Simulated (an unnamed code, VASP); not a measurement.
# Two plane-wave programs on MnO2

Contents of POSCAR:

```
MnO2
1.0
    2.8565781804      0.0000000000      0.0000000000
   -1.4282890902      2.4738692722      0.0000000000
    0.0000000000      0.0000000000      4.6013740589
Mn O
1 2
Direct
    0.0000000000      0.0000000000      0.5000000000
    0.3333333333      0.6666666667      0.7062925700
    0.6666666667      0.3333333333      0.2937074300
```

File INCAR.step1:

```
SYSTEM = MnO2
PREC = Accurate ; ENCUT = 520
EDIFF = 1E-5 ; ISMEAR = -1
SIGMA = 0.05 ; LREAL = .FALSE.
LASPH = .TRUE. ; NELM = 150
ALGO = Normal ; ISIF = 2
LWAVE = .TRUE. ; ISPIN = 2
MAGMOM = 4 0 0 ; LORBIT = 11
LMAXMIX = 4 ; GGA = PE
NBANDS = 24 ; KPAR = 2
```

File INCAR.step2:

```
SYSTEM = MnO2
PREC = Accurate ; ENCUT = 520
EDIFF = 1E-7 ; ISMEAR = -1
SIGMA = 0.05 ; LREAL = .FALSE.
LASPH = .TRUE. ; NELM = 150
ALGO = Normal ; ISIF = 2
LWAVE = .FALSE. ; LCHARG = .TRUE.
ISPIN = 2 ; MAGMOM = 4 0 0
LORBIT = 11 ; LMAXMIX = 4
GGA = PE ; LHFCALC = .TRUE.
AEXX = 0.25 ; HFSCREEN = 0.3
PRECFOCK = Normal ; LVHAR = .TRUE.
ISTART = 1 ; NBANDS = 24
KPAR = 2
```

The input KPOINTS:

```
Automatic mesh
0
G
  6 6 3
  0 0 0
```

File input:

```
crystal:
  lattice:
    - [2.8565781804, 0.0, 0.0]
    - [-1.4282890902, 2.4738692722, 0.0]
    - [0.0, 0.0, 4.6013740589]
  atoms:
    - { symbol: Mn, position: [0.0, 0.0, 0.5], spin: 4.0 }
    - { symbol: O, position: [0.3333333333, 0.6666666667, 0.70629257] }
    - { symbol: O, position: [0.6666666667, 0.3333333333, 0.29370743] }
hamiltonian:
  xc: { exchange: pbe, correlation: pbe, exx: { coeff: 0.25, omega: 0.3 } }
  pseudopotentials: { kind: paw }
magnetization:
  spin_polarized: true
kpoints:
  mp_grid: { grid: [6, 6, 3] }
  band_path:
    path:
      - [[0.0, 0.0, 0.0], [0.5, 0.0, 0.0], [0.3333333333, 0.3333333333, 0.0], [0.0, 0.0, 0.0], [0.0, 0.0, 0.5], [0.5, 0.0, 0.5], [0.3333333333, 0.3333333333, 0.5], [0.0, 0.0, 0.5]]
      - [[0.5, 0.0, 0.5], [0.5, 0.0, 0.0]]
      - [[0.3333333333, 0.3333333333, 0.0], [0.3333333333, 0.3333333333, 0.5]]
    npoints: 4
scf:
  occupations: { method: fermi_dirac, width: 0.05 }
  n_extra_bands: 7
output:
  forces: true
  stress: true
  eigenvalues: true
  fatbands: false
```

Alike in both runs: functional PBE-based screened hybrid with a share of 0.25 of exact exchange and HFSCREEN = 0.3; k mesh 6 × 6 × 3; occupations fermi-dirac, width 0.05 eV; collinear spin.

|  | VASP | unnamed code |
| --- | --- | --- |
| version | VASP 6.6.1 | unnamed code |
| potentials or method | VASP PAW PBE potentials, release 64 (Mn_pv, O) | unnamed-code PAW |
| plane-wave cutoff (eV) | 520 | 420 |
| valence electrons in the cell | 25 | 27 |
| task | single point | band structure |

```tsv
	VASP	unnamed code	unnamed code less VASP
gap on the k mesh at the Fermi level (eV)	3.16	3.27	+0.115
least direct gap on the mesh (eV)	3.47	3.59	+0.117
pressure (GPa)	-1.0	-2.6	-1.52
traceless stress, the component that is largest in VASP (GPa)	0.23	0.85	+0.619
rms of the force components (eV/Å)	0.138	0.195	+0.0569
net moment per atom (μB)	1.00	1.00	0.000
size of the moment on the site where the two differ most (μB)	3.05	2.69	-0.361
```

VASP's potentials were made for PBE, not for PBE-based screened hybrid. Site moments also hang on the region over which each program counts them. Atom by atom the forces differ by 0.057 eV/Å (rms over components). VASP's potentials hold 25 valence electrons a cell and the unnamed code's 27, so a difference there can come from the potentials and not from the codes.

The k mesh is coarse, so the values compare programs but aren't converged. Noted on the unnamed code's run: the magnetic or orbital state may not be the lowest.

Time and hardware:

|  | VASP | unnamed code |
| --- | --- | --- |
| wall time | not given | 43 s |
| run on | 2 cores (one MPI rank each) | 2 threads |
| processor | Intel Xeon Platinum 8124M (Skylake/Cascade Lake) | AMD EPYC 7R13 (Zen 3) |
| GPUs | none | 1 NVIDIA H100 GPU |
| launch command | `mpirun -np 2 vasp_std > vasp.out` | not recorded |

Each run was timed once on a host shared with other jobs, which can slow it. A time includes anything else that the run computed. The unnamed code was a development build. These times show the scale of the cost.
